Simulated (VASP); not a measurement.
AlC3H9, in a box:

```
Al C H
1.0
    15.28199    0.00000    0.00000
     0.00000   15.78199    0.00000
     0.00000    0.00000   16.28199
Al C H
1 3 9
Cartesian
  7.6869 7.9580 8.1334
  8.4187 6.6257 9.3810
  6.0908 8.9812 8.6564
  8.5071 8.2573 6.3715
  9.2833 6.0821 8.9764
  8.7343 7.0963 10.3259
  7.6554 5.8802 9.6565
  5.9365 9.8805 8.0442
  5.1870 8.3590 8.5443
  6.1199 9.2884 9.7124
  7.8192 7.9524 5.5654
  9.4446 7.7029 6.2271
  8.7166 9.3247 6.1992
```

Base run:

| Property | Result |
| --- | --- |
| Program | VASP 6.6.1 |
| Functional | RPBE |
| Potentials or basis | VASP PAW PBE potentials, release 64 (Al, C, H) |
| Cutoff | 520 eV |
| k mesh | 1 × 1 × 1 |
| Occupations | gaussian, width 0.005 eV |
| Spin | no spin polarisation |

Its results: gap between the frontier levels 5.11 eV; largest force 0.086 eV/Å.

Question: The run is repeated on the same cell with these changes: functional from RPBE to LDA; potentials or basis from VASP PAW PBE potentials, release 64 (Al, C, H) to VASP PAW LDA potentials, release 64 (Al, C, H). What comes out?

Answer: Gap between the frontier levels 4.96 eV; largest force 0.359 eV/Å.

Caveats: the PAW data sets were made with another functional, which shifts forces and pressure a little (at least some runs).

Wall times with 13 atoms in the input: LDA single point, 4.1 min on one MPI rank of Intel Xeon (Emerald Rapids); RPBE single point, 10 min on one MPI rank of Intel Xeon 8481C. Launch command: `mpirun -np 1 vasp_gam > vasp.out`. Each time covers all that its run computed. The hosts were shared, so the times are rough.
